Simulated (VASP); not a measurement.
# GaP4 (F-43m) in VASP: a series of runs, part 2 of 2

VASP 6.6.1. Earlier steps stand in the parts before.

**4. Relaxation of cell and atoms, PBE**

INCAR

```
ALGO = Normal ; EDIFF = 1E-6
EDIFFG = -0.04 ; ENCUT = 600
GGA = PE ; IBRION = 2
ISIF = 3 ; ISMEAR = 0
LASPH = True ; LCHARG = False
LREAL = False ; LWAVE = False
NELM = 60 ; NSW = 90
PREC = Accurate ; SIGMA = 0.1
```

KPOINTS

```
k-points
0
Gamma
  4 4 4
```

POSCAR

```
GaP4
1.0
    0.0000000000      3.9103238500      3.9103238500
    3.9103238500      0.0000000000      3.9103238500
    3.9103238500      3.9103238500      0.0000000000
Ga P
1 4
Direct
    0.5000000000      0.5000000000      0.5000000000
    0.3416852300      0.3416852300      0.3416852300
    0.3416852300      0.3416852300      0.9749443000
    0.3416852300      0.9749443000      0.3416852300
    0.9749443000      0.3416852300      0.3416852300
```

The run is started by

```bash
cat potpaw_PBE.64/Ga_d/POTCAR potpaw_PBE.64/P/POTCAR > POTCAR
mpirun -np 1 vasp_std > vasp.out
```

Run time: 3.2 min. Hardware: 1 thread of Intel Xeon 6975P-C (Granite Rapids), shared host; peak memory 0.33 GiB.

The run converged. Its results:

```yaml
Free_energy: -22.0742 eV
Relaxed_volume: 47.73 Å³/atom
Relaxed_cell: a = 6.963 Å, b = 6.963 Å, c = 6.963 Å, α = 60.00°, β = 60.00°, γ = 60.00°
Space_group_after_relaxing_to_0.1_Å: F-43m (No. 216)
Energy_gained_by_relaxing: 1012.1 meV/atom
Ionic_steps: 10
Pressure_after_relaxing: 0.1 GPa
Largest_force_after_relaxing: 0.038 eV/Å
Band_gap_on_the_k_mesh: zero (an odd number of electrons rules out a gap without spin polarisation)
```

Forces in eV/Å, atoms in the order of the input:
```
Ga   0.000  0.000  0.000
P   -0.022 -0.022 -0.022
P    0.022  0.022 -0.022
P    0.022 -0.022  0.022
P   -0.022  0.022  0.022
```

The path:
| step | energy change (eV) | largest force (eV/Å) | pressure (GPa) | volume (Å³) |
| --- | --- | --- | --- | --- |
| 1 | 0.0000 | 5.2151 | 30.04 | 119.58 |
| 2 | -0.8080 | 2.6422 | -4.07 | 215.21 |
| 3 | -3.1057 | 2.6709 | 3.29 | 155.60 |
| 4 | -3.1139 | 2.6024 | 3.67 | 154.42 |
| 5 | -4.1044 | 1.8449 | -0.07 | 178.42 |
| 6 | -4.5233 | 1.7350 | -1.19 | 199.22 |
| 7 | -4.9672 | 1.1275 | -1.46 | 245.54 |
| 8 | -4.6710 | 2.8628 | 4.02 | 227.00 |
| 9 | -5.0606 | 0.0642 | 0.09 | 238.81 |
| 10 | -5.0606 | 0.0379 | 0.12 | 238.67 |

Final structure:
```cif
data_structure
_symmetry_space_group_name_H-M 'P 1'
_symmetry_Int_Tables_number 1
_cell_length_a 6.9626
_cell_length_b 6.9626
_cell_length_c 6.9626
_cell_angle_alpha 60.000
_cell_angle_beta 60.000
_cell_angle_gamma 60.000
_cell_volume 238.67
loop_
_atom_site_label
_atom_site_type_symbol
_atom_site_fract_x
_atom_site_fract_y
_atom_site_fract_z
_atom_site_occupancy
Ga1 Ga 0.50000 0.50000 0.50000 1
P1 P 0.33041 0.33041 0.33041 1
P2 P 0.33041 0.33041 0.00878 1
P3 P 0.33041 0.00878 0.33041 1
P4 P 0.00878 0.33041 0.33041 1
```

Levels at points of the mesh, in eV from the Fermi level:
```csv
k point,band 14,band 15,band 16,band 17,band 18,band 19
"(0.00, 0.00, 0.00)",-3.32,-3.32,-2.95,1.70,1.70,1.71
"(0.50, 0.00, 0.00)",-3.30,-3.30,-2.85,0.28,0.28,0.33
"(0.50, 0.50, 0.00)",-3.42,-3.20,-2.82,-0.22,-0.22,0.98
```

Caveat: the volume moved by over 15 % at a fixed basis, so the end points are rough; an odd number of electrons without spin polarisation forces a metal; a magnetic or distorted state may lie lower.

**5. Single point, PBE**

This run uses another cell than the first one, of 48.55 Å³/atom.

INCAR

```
PREC     = Accurate       # precision mode
ENCUT    = 520            # plane-wave cutoff, eV
EDIFF    = 1E-6           # SCF threshold, eV
ISMEAR   = 0              # smearing method
SIGMA    = 0.1            # smearing width, eV
LREAL    = False          # projectors in reciprocal space
LASPH    = True           # aspherical terms in the spheres
NELM     = 100            # most SCF steps
ALGO     = Normal         # electronic algorithm
ISIF     = 2              # what is computed and relaxed
LWAVE    = False          # write WAVECAR
LCHARG   = False          # write CHGCAR
GGA      = PE             # functional
NBANDS   = 24             # bands
```

KPOINTS

```
regular mesh
0
Gamma
  8 8 8
```

POSCAR

```
GaP4
1.0
    0.0000000000      4.9512643819      4.9512643819
    4.9512643819      0.0000000000      4.9512643819
    4.9512643819      4.9512643819      0.0000000000
Ga P
1 4
Direct
    0.5000000000      0.5000000000      0.5000000000
    0.6698406307      0.9904781080      0.6698406307
    0.6698406307      0.6698406307      0.6698406307
    0.9904781080      0.6698406307      0.6698406307
    0.6698406307      0.6698406307      0.9904781080
```

Potentials or basis: VASP PAW PBE potentials, release 64 (Ga_d, P).

The run is started by

```bash
cat potpaw_PBE.64/Ga_d/POTCAR potpaw_PBE.64/P/POTCAR > POTCAR
mpirun -np 1 vasp_std > vasp.out
```

OUTCAR:

```text
PREC = Accurate
   ENCUT = 520
   EDIFF = 1E-6
   ISMEAR = 0
   LREAL = False
   LASPH = True
   NELM = 100
   ISIF = 2
   GGA = PE

 ion  position               nearest neighbor table
   1  0.500  0.500  0.500-   5 2.91   2 2.91   4 2.91   3 2.91
   2  0.670  0.990  0.670-   3 2.25   4 2.25   5 2.25   1 2.91
   3  0.670  0.670  0.670-   2 2.25   4 2.25   5 2.25   1 2.91
   4  0.990  0.670  0.670-   2 2.25   3 2.25   5 2.25   1 2.91
   5  0.670  0.670  0.990-   2 2.25   3 2.25   4 2.25   1 2.91

  LATTYP: Found a face centered cubic cell.
 ALAT       =     9.9025287638

  Lattice vectors:

 A1 = (   0.0000000000,   4.9512643819,   4.9512643819)
 A2 = (   4.9512643819,   0.0000000000,   4.9512643819)
 A3 = (   4.9512643819,   4.9512643819,   0.0000000000)

Analysis of symmetry for initial positions (statically):
=====================================================================
 Subroutine PRICEL returns:
 Original cell was already a primitive cell.

 Routine SETGRP: Setting up the symmetry group for a
 face centered cubic supercell.

 Subroutine GETGRP returns: Found 24 space group operations
 (whereof 24 operations were pure point group operations)
 out of a pool of 48 trial point group operations.

The static configuration has the point symmetry T_d .

Analysis of symmetry for dynamics (positions and initial velocities):
=====================================================================
 Subroutine PRICEL returns:
 Original cell was already a primitive cell.

 Routine SETGRP: Setting up the symmetry group for a
 face centered cubic supercell.

 Subroutine GETGRP returns: Found 24 space group operations
 (whereof 24 operations were pure point group operations)
 out of a pool of 48 trial point group operations.

The dynamic configuration has the point symmetry T_d .

 Subroutine INISYM returns: Found 24 space group operations
 (whereof 24 operations are pure point group operations),
 and found     1 'primitive' translations

----------------------------------------------------------------------------------------

                                     Primitive cell

  volume of cell :     242.7607

  direct lattice vectors                    reciprocal lattice vectors
     0.000000000  4.951264382  4.951264382    -0.100984307  0.100984307  0.100984307
     4.951264382  0.000000000  4.951264382     0.100984307 -0.100984307  0.100984307
     4.951264382  4.951264382  0.000000000     0.100984307  0.100984307 -0.100984307

  length of vectors
     7.002145240  7.002145240  7.002145240     0.174909950  0.174909950  0.174909950

  position of ions in fractional coordinates (direct lattice)
     0.500000000  0.500000000  0.500000000
     0.669840631  0.990478108  0.669840631
     0.669840631  0.669840631  0.669840631
     0.990478108  0.669840631  0.669840631
     0.669840631  0.669840631  0.990478108

  ion indices of the primitive-cell ions
   primitive index   ion index
                 1           1
                 2           2
                 3           3
                 4           4
                 5           5

----------------------------------------------------------------------------------------

 KPOINTS: regular mesh

Automatic generation of k-mesh.
 Grid dimensions read from file:
 generate k-points for:    8    8    8

 Generating k-lattice:

  Cartesian coordinates                     Fractional coordinates (reciprocal lattice)
    -0.012623038  0.012623038  0.012623038     0.125000000  0.000000000  0.000000000
     0.012623038 -0.012623038  0.012623038     0.000000000  0.125000000  0.000000000
     0.012623038  0.012623038 -0.012623038     0.000000000  0.000000000  0.125000000

  Length of vectors
     0.021863744  0.021863744  0.021863744

  Shift w.r.t. Gamma in fractional coordinates (k-lattice)
     0.000000000  0.000000000  0.000000000

 Subroutine IBZKPT returns following result:
 ===========================================

 Found     29 irreducible k-points:

 Following reciprocal coordinates:
            Coordinates               Weight
  0.000000  0.000000  0.000000      1.000000
  0.125000  0.000000  0.000000      8.000000
  0.250000  0.000000  0.000000      8.000000
  0.375000  0.000000  0.000000      8.000000
  0.500000  0.000000  0.000000      4.000000
  0.125000  0.125000  0.000000      6.000000
[... 16 lines left out ...]
  0.500000  0.250000  0.125000     48.000000
 -0.375000  0.250000  0.125000     24.000000
 [... further k-points ...]
   k-points           NKPTS =     29   k-points in BZ     NKDIM =     29   number of bands    NBANDS=     24
   number of dos      NEDOS =    301   number of ions     NIONS =      5
   total plane-waves  NPLWV = 157464
   dimension x,y,z NGX =    54 NGY =   54 NGZ =   54
   dimension x,y,z NGXF=   108 NGYF=  108 NGZF=  108
   ions per type =               1   4
   NGX,Y,Z   is equivalent  to a cutoff of  12.82, 12.82, 12.82 a.u.
   NGXF,Y,Z  is equivalent  to a cutoff of  25.64, 25.64, 25.64 a.u.
 SYSTEM =  unknown system
   PREC   = accura    normal or accurate (medium, high low for compatibility)
   ISTART =      0    job   : 0-new  1-cont  2-samecut
   ICHARG =      2    charge: 1-file 2-atom 10-const
   ISPIN  =      1    spin polarized calculation?
   LNONCOLLINEAR =      F non collinear calculations
   LSORBIT =      F    spin-orbit coupling
   LASPH  =      T    aspherical Exc in radial PAW
   ENCUT  =  520.0 eV  38.22 Ry    6.18 a.u.  13.02 13.02 13.02*2*pi/ulx,y,z
   NELM   =    100;   NELMIN=  2; NELMDL= -5     # of ELM steps
   EDIFF  = 0.1E-05   stopping-criterion for ELM
   LREAL  =      F    real-space projection
   EDIFFG = 0.1E-04   stopping-criterion for IOM
   NSW    =      0    number of steps for IOM
   IBRION =     -1    ionic relax: 0-MD 1-quasi-New 2-CG
   NFREE  =      0    steps in history (QN), initial steepest desc. (CG)
   ISIF   =      2    stress and relaxation
   ISYM   =      2    0-nonsym 1-usesym 2-fastsym
   POTIM  = 0.5000    time-step for ionic-motion
   TEBEG  =    0.0;   TEEND  =   0.0 temperature during run
   PSTRESS=    0.0 pullay stress
   NELECT =      33.0000    total number of electrons
   NUPDOWN=      -1.0000    fix difference up-down
   EMIN   =  10.00;   EMAX   =-10.00  energy-range for DOS
   EFERMI =   0.00;   METHOD = LEGACY
   ISMEAR =     0;   SIGMA  =   0.10  broadening in eV -4-tet -1-fermi 0-gaus
   EFERMI_NEDOS =   21; number of points for ismear=-14 and -15
   IALGO  =     38    algorithm
   IMIX   =      4    mixing-type and parameters
     AMIX     =   0.40;   BMIX     =  1.00
     AMIX_MAG =   1.60;   BMIX_MAG =  1.00
  volume/ion in A,a.u.               =      48.55       327.65
  Fermi-wavevector in a.u.,A,eV,Ry     =   0.841757  1.590690  9.640472  0.708555
  Thomas-Fermi vector in A             =   1.956353
   LORBIT       =      0    0 simple, 1 ext, 2 COOP (PROOUT), +10 PAW based schemes
   GGA     = PE    functional components
   LHFCALC =     F    Hartree Fock is set to
   AEXX    =    0.0000 exact exchange contribution
   IVDW    =     0    specifies the selected vdW correction
   LEPSILON=     F    determine dielectric tensor
   LRPA    =     F    only Hartree local field effects (RPA)
 non-spin polarized calculation
 Gauss-broadening in eV      SIGMA  =   0.10
  energy-cutoff  :      520.00
  volume of cell :      242.76
 maximum number of plane-waves:      6588
 NGX is ok and might be reduce to    54

 number of electron      33.0000002 magnetization

 Free energy of the ion-electron system (eV)
  ---------------------------------------------------
  ext. energy  EPLUGINS =         0.00000000
  ---------------------------------------------------
  free energy    TOTEN  =       -22.11159691 eV

  energy without entropy =      -22.09060434  energy(sigma->0) =      -22.10110062

 E-fermi :   0.7257     XC(G=0):  -5.6117

 val. band max:        0.7084753507   @ k =   0.5000   0.2500   0.0000
 cond. band min:       0.7436597512   @ k =  -0.3750   0.3750   0.0000
 fundamental gap:      0.0351844006
 Fermi energy:         0.7257207344

 k-point     1 :       0.0000    0.0000    0.0000
  band No.  band energies     occupation
      1     -15.6462      2.00000
      2     -14.9503      2.00000
      3     -14.9503      2.00000
      4     -14.9503      2.00000
      5     -14.9384      2.00000
      6     -14.9384      2.00000
[... 637 lines left out ...]
     23       3.8355      0.00000
     24       4.1804      0.00000

 [... further k-points ...]
[... 5 lines left out ...]
  --------------------------------------------------------------------------------------
  -------------------------------------------------------------------------------------
  Total       -0.1677219     -0.1677219     -0.1677219      0.0000000      0.0000000      0.0000000
  in kB       -1.1069344     -1.1069344     -1.1069344      0.0000000      0.0000000      0.0000000
  external PRESSURE =      -1.1069344 kB  Pullay stress =       0.0000000 kB

 VOLUME and BASIS-vectors are now :
 -----------------------------------------------------------------------------
  energy-cutoff  :      520.00
  volume of cell :      242.76
      direct lattice vectors                 reciprocal lattice vectors
     0.000000000  4.951264382  4.951264382    -0.100984307  0.100984307  0.100984307
     4.951264382  0.000000000  4.951264382     0.100984307 -0.100984307  0.100984307
     4.951264382  4.951264382  0.000000000     0.100984307  0.100984307 -0.100984307

 POSITION                                       TOTAL-FORCE (eV/Angst)
 -----------------------------------------------------------------------------------
      4.95126      4.95126      4.95126         0.000000      0.000000      0.000000
      8.22068      6.63312      8.22068        -0.074014      0.074014     -0.074014
      6.63312      6.63312      6.63312         0.074014      0.074014      0.074014
      6.63312      8.22068      8.22068         0.074014     -0.074014     -0.074014
      8.22068      8.22068      6.63312        -0.074014     -0.074014      0.074014
 -----------------------------------------------------------------------------------
    total drift:                               -0.000000     -0.000000      0.000000

  FREE ENERGIE OF THE ION-ELECTRON SYSTEM (eV)
  ---------------------------------------------------
  free  energy   TOTEN  =       -22.1115969080 eV

  energy  without entropy=      -22.0906043373  energy(sigma->0) =      -22.10110062
```

It took 2.6 min on 1 thread of Intel Xeon 6975P-C (Granite Rapids), shared host; peak memory 0.46 GiB.

Results:

| Item | Value |
| --- | --- |
| Free energy | -22.1116 eV |
| Pressure | -0.1 GPa |
| Largest force | 0.128 eV/Å |
| Band gap on the k mesh | zero (an odd number of electrons rules out a gap without spin polarisation) |

Forces on the atoms (eV/Å):
```
Ga   0.000  0.000  0.000
P   -0.074  0.074 -0.074
P    0.074  0.074  0.074
P    0.074 -0.074 -0.074
P   -0.074 -0.074  0.074
```

Caveat: an odd number of electrons without spin polarisation forces a metal; a magnetic or distorted state may lie lower.

**6. Overview**

```csv
task,cell,k mesh,cutoff (eV),gap on the mesh (eV),pressure (GPa),largest force (eV/Å)
single point,"a = 5.530 Å, angles 60.0°, 5 atoms, atomic positions A",4 × 4 × 4,520,none,30.0,5.22
single point,"a = 6.999 Å, angles 60.0°, 5 atoms, atomic positions B",4 × 4 × 4,520,none,-0.1,0.17
relaxation of cell and atoms,"relaxed from a = 5.530 Å, angles 60.0°, 5 atoms, atomic positions A",4 × 4 × 4,600,none,0.1,0.04
single point,"a = 7.002 Å, angles 60.0°, 5 atoms, atomic positions C",8 × 8 × 8,520,none,-0.1,0.13
```

Alike in all rows: level PBE; potentials or basis VASP PAW PBE potentials, release 64 (Ga_d, P); no spin polarisation; smearing gaussian 0.1 eV.

Caveats: an odd number of electrons without spin polarisation forces a metal; a magnetic or distorted state may lie lower; the cell stands under pressure (at least some runs); the volume moved by over 15 % at a fixed basis, so the end points are rough (at least some runs).

Total energies depend on the potentials used, so only differences within one code and one set of settings carry meaning.

The gap in the log of VASP goes by the Fermi energy; the results here count the filled bands.